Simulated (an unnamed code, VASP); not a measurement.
## AgI in VASP and in the unnamed code

```
Ag I
1.0
     4.55909    0.00000    0.00000
    -2.27955    3.94829    0.00000
     0.00000    0.00000    7.45395
Ag I
2 2
Direct
  0.66667 0.33333 0.62755
  0.33333 0.66667 0.12755
  0.66667 0.33333 0.00245
  0.33333 0.66667 0.50245
```

Change from the starting cell: unstrained.

Alike in both runs: task single point; functional PBEsol; k mesh 6 × 6 × 4; non-collinear spin, spin-orbit coupling.

|  | VASP | unnamed code |
| --- | --- | --- |
| version | VASP 6.6.1 | unnamed code |
| potentials or method | VASP PAW PBE potentials, release 64 (Ag, I), cutoff 500 eV | all-electron LAPW |
| occupations | gaussian, width 0.01 eV | fixed |

|  | VASP | unnamed code | unnamed code less VASP |
| --- | --- | --- | --- |
| pressure (GPa) | 0.0 | 0.0 | +0.04 |

VASP's potentials were made for PBE, not for PBEsol. The unnamed code ran all-electron here, and VASP with PAW potentials.

Time and hardware:

- unnamed code: 7.2 min of wall time on 1 thread of an Intel Xeon Platinum 8488C (Sapphire Rapids), started by `dft run input.yaml --threads 1 --pin off --max-ram 3072MiB --backend cpu --events-out ev --progress --plain --runs-dir out`.

Each time is that of a single run on a host shared with other jobs, which can slow it. A run may also have computed things that aren't shown. The unnamed code was a development build. These times show the scale of the cost.
